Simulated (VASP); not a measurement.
# Y2Te (Fm-3m) in VASP: relaxation of cell and atoms with PBE

Aim: the relaxation of cell and atoms of Y2Te with PBE.

Program: VASP 6.6.1. These are calculated values, not measurements. Logs are shortened: lines on timing, memory, paths and dates and some standing lists are left out, and cuts for length are marked.

### 1 The cell of the first run

Symmetry: Fm-3m, No. 225, cubic system. The conventional cell has a = 7.178 Å, b = 7.178 Å, c = 7.178 Å, α = 90.00°, β = 90.00°, γ = 90.00°. Y (site symmetry -43m) has 4 Te at 3.11 Å and 6 Y at 3.59 Å within 4.1 Å. Within 4.1 Å of Te (site symmetry m-3m) lie 8 Y at 3.11 Å.

### 2 Relaxation of cell and atoms, PBE

The input, INCAR:

```
PREC = Accurate
ENCUT = 600
EDIFF = 1E-7
ISMEAR = 0
SIGMA = 0.1
LREAL = F
LASPH = T
NELM = 80
ALGO = Fast
ISIF = 3
LWAVE = F
LCHARG = F
GGA = PE
IBRION = 2
NSW = 100
EDIFFG = -0.01
```

The input, KPOINTS:

```
regular mesh
0
Gamma
  12 12 12
```

The input, POSCAR:

```
Y2Te
1.0
    0.0000000000      3.5890438993      3.5890438993
    3.5890438993      0.0000000000      3.5890438993
    3.5890438993      3.5890438993      0.0000000000
Y Te
2 1
Direct
    0.2500000000      0.2500000000      0.2500000000
    0.7500000000      0.7500000000      0.7500000000
    0.0000000000      0.0000000000      0.0000000000
```

Potentials or basis: VASP PAW PBE potentials, release 64 (Y_sv, Te).

The run is started by

```console
$ cat potpaw_PBE.64/Y_sv/POTCAR potpaw_PBE.64/Te/POTCAR > POTCAR
$ mpirun -np 1 vasp_std > vasp.out
```

OUTCAR:

```text
PREC = Accurate
   ENCUT = 600
   EDIFF = 1E-7
   ISMEAR = 0
   LREAL = F
   LASPH = T
   NELM = 80
   ISIF = 3
   GGA = PE
   IBRION = 2
   NSW = 100
   EDIFFG = -0.01

 ion  position               nearest neighbor table
   1  0.250  0.250  0.250-   3 3.11   3 3.11   3 3.11   3 3.11   2 3.59   2 3.59   2 3.59   2 3.59
                             2 3.59   2 3.59
   2  0.750  0.750  0.750-   3 3.11   3 3.11   3 3.11   3 3.11   1 3.59   1 3.59   1 3.59   1 3.59
                             1 3.59   1 3.59
   3  0.000  0.000  0.000-   2 3.11   2 3.11   2 3.11   1 3.11   2 3.11   1 3.11   1 3.11   1 3.11

  LATTYP: Found a face centered cubic cell.
 ALAT       =     7.1780877986

  Lattice vectors:

 A1 = (   0.0000000000,   3.5890438993,   3.5890438993)
 A2 = (   3.5890438993,   0.0000000000,   3.5890438993)
 A3 = (   3.5890438993,   3.5890438993,   0.0000000000)

Analysis of symmetry for initial positions (statically):
=====================================================================
 Subroutine PRICEL returns:
 Original cell was already a primitive cell.

 Routine SETGRP: Setting up the symmetry group for a
 face centered cubic supercell.

 Subroutine GETGRP returns: Found 48 space group operations
 (whereof 48 operations were pure point group operations)
 out of a pool of 48 trial point group operations.

The static configuration has the point symmetry O_h .

Analysis of symmetry for dynamics (positions and initial velocities):
=====================================================================
 Subroutine PRICEL returns:
 Original cell was already a primitive cell.

 Routine SETGRP: Setting up the symmetry group for a
 face centered cubic supercell.

 Subroutine GETGRP returns: Found 48 space group operations
 (whereof 48 operations were pure point group operations)
 out of a pool of 48 trial point group operations.

The dynamic configuration has the point symmetry O_h .

 Subroutine INISYM returns: Found 48 space group operations
 (whereof 48 operations are pure point group operations),
 and found     1 'primitive' translations

----------------------------------------------------------------------------------------

                                     Primitive cell

  volume of cell :      92.4626

  direct lattice vectors                    reciprocal lattice vectors
[... 99 lines left out ...]
   PSTRESS=    0.0 pullay stress
   NELECT =      28.0000    total number of electrons
   NUPDOWN=      -1.0000    fix difference up-down
   EMIN   =  10.00;   EMAX   =-10.00  energy-range for DOS
   EFERMI =   0.00;   METHOD = LEGACY
   ISMEAR =     0;   SIGMA  =   0.10  broadening in eV -4-tet -1-fermi 0-gaus
   EFERMI_NEDOS =   21; number of points for ismear=-14 and -15
   IALGO  =     68    algorithm
   IMIX   =      4    mixing-type and parameters
     AMIX     =   0.40;   BMIX     =  1.00
     AMIX_MAG =   1.60;   BMIX_MAG =  1.00
  volume/ion in A,a.u.               =      30.82       207.99
  Fermi-wavevector in a.u.,A,eV,Ry     =   1.099357  2.077483 16.443808  1.208586
  Thomas-Fermi vector in A             =   2.235750
   LORBIT       =      0    0 simple, 1 ext, 2 COOP (PROOUT), +10 PAW based schemes
   GGA     = PE    functional components
   LHFCALC =     F    Hartree Fock is set to
   AEXX    =    0.0000 exact exchange contribution
   IVDW    =     0    specifies the selected vdW correction
   LEPSILON=     F    determine dielectric tensor
   LRPA    =     F    only Hartree local field effects (RPA)
 conjugate gradient relaxation of ions
 non-spin polarized calculation
 RMM-DIIS sequential band-by-band and
 Gauss-broadening in eV      SIGMA  =   0.10
  energy-cutoff  :      600.00
  volume of cell :       92.46
 maximum number of plane-waves:      3119
 NGX is ok and might be reduce to    42

--------------------------------------- Ionic step        1  -------------------------------------------

 number of electron      27.9999999 magnetization

 Free energy of the ion-electron system (eV)
  ---------------------------------------------------
  ext. energy  EPLUGINS =         0.00000000
  ---------------------------------------------------
  free energy    TOTEN  =       -17.60282950 eV

  energy without entropy =      -17.57736992  energy(sigma->0) =      -17.59009971

------------------------ aborting loop because EDIFF is reached ----------------------------------------

  FORCE on cell =-STRESS in cart. coord.  units (eV):
  Direction    XX          YY          ZZ          XY          YZ          ZX
  --------------------------------------------------------------------------------------
  -------------------------------------------------------------------------------------
  Total       -0.2556610     -0.2556610     -0.2556610      0.0000000      0.0000000      0.0000000
  in kB       -4.4300511     -4.4300511     -4.4300511      0.0000000      0.0000000      0.0000000
  external PRESSURE =      -4.4300511 kB  Pullay stress =       0.0000000 kB
[... 61 lines left out ...]
--------------------------------------- Ionic step        3  -------------------------------------------

 number of electron      28.0000000 magnetization

 Free energy of the ion-electron system (eV)
  ---------------------------------------------------
  ext. energy  EPLUGINS =         0.00000000
  ---------------------------------------------------
  free energy    TOTEN  =       -17.60391104 eV

  energy without entropy =      -17.57867121  energy(sigma->0) =      -17.59129112

 E-fermi :   5.2473     XC(G=0):  -9.5642

 val. band max:        5.2372866473   @ k =   0.2500   0.1667   0.0833
 cond. band min:       5.2484463016   @ k =   0.4167   0.2500   0.0000
 fundamental gap:      0.0111596543
 Fermi energy:         5.2473137541

 k-point     1 :       0.0000    0.0000    0.0000
  band No.  band energies     occupation
      1     -37.7431      2.00000
      2     -37.6731      2.00000
      3     -17.8801      2.00000
      4     -17.8801      2.00000
      5     -17.8801      2.00000
      6     -17.6411      2.00000
[... 481 lines left out ...]
      5     -17.8205      2.00000
      6     -17.7295      2.00000
[... 10 lines left out ...]
     17       6.1393      0.00000
     18       6.9800      0.00000

 [... further k-points ...]

------------------------ aborting loop because EDIFF is reached ----------------------------------------

  FORCE on cell =-STRESS in cart. coord.  units (eV):
  Direction    XX          YY          ZZ          XY          YZ          ZX
  --------------------------------------------------------------------------------------
  -------------------------------------------------------------------------------------
  Total        0.0009090      0.0009090      0.0009090      0.0000000      0.0000000     -0.0000000
  in kB        0.0158856      0.0158856      0.0158856      0.0000000      0.0000000     -0.0000000
  external PRESSURE =       0.0158856 kB  Pullay stress =       0.0000000 kB
[... 18 lines left out ...]
  FREE ENERGIE OF THE ION-ELECTRON SYSTEM (eV)
  ---------------------------------------------------
  free  energy   TOTEN  =       -17.6039110385 eV

  energy  without entropy=      -17.5786712065  energy(sigma->0) =      -17.59129112

 reached required accuracy - stopping structural energy minimisation
```

CONTCAR:

```text
Y2Te
   1.00000000000000
     0.0000000000000000    3.5789184319131246    3.5789184319131246
     3.5789184319131246    0.0000000000000000    3.5789184319131246
     3.5789184319131246    3.5789184319131246    0.0000000000000000
  Y               Te
     2     1
Direct
     0.2500000000000000    0.2500000000000000    0.2500000000000000
     0.7500000000000000    0.7500000000000000    0.7500000000000000
     0.0000000000000000    0.0000000000000000    0.0000000000000000

  0.00000000E+00  0.00000000E+00  0.00000000E+00
  0.00000000E+00  0.00000000E+00  0.00000000E+00
  0.00000000E+00  0.00000000E+00  0.00000000E+00
```

Wall time 5.4 min (1 thread of AMD EPYC 9R45 (Zen 5), shared host); peak memory 0.37 GiB.

What came out:

| Item | Value |
| --- | --- |
| Free energy | -17.6039 eV |
| Relaxed volume | 30.56 Å³/atom |
| Relaxed cell | a = 5.061 Å, b = 5.061 Å, c = 5.061 Å, α = 60.00°, β = 60.00°, γ = 60.00° |
| Space group after relaxing (to 0.1 Å) | Fm-3m (No. 225) |
| Energy gained by relaxing | 0.4 meV/atom |
| Ionic steps | 3 |
| Pressure after relaxing | 0.0 GPa |
| Band gap on the k mesh | zero (bands 14 and 15 overlap by 1.15 eV) |

Step by step:
```
step  energy change (eV)  largest force (eV/Å)  pressure (GPa)  volume (Å³)
   1              0.0000                0.0000           -0.44        92.46
   2             -0.0009                0.0000            0.21        91.33
   3             -0.0011                0.0000            0.00        91.68
```

Final structure:
```xyz
3
Lattice="0.0000 3.5789 3.5789 3.5789 0.0000 3.5789 3.5789 3.5789 0.0000" Properties=species:S:1:pos:R:3 pbc="T T T"
Y     1.7895    1.7895    1.7895
Y     5.3684    5.3684    5.3684
Te    0.0000    0.0000    0.0000
```

Caveat: spin-orbit coupling is left out, which moves the levels of the heavy elements.
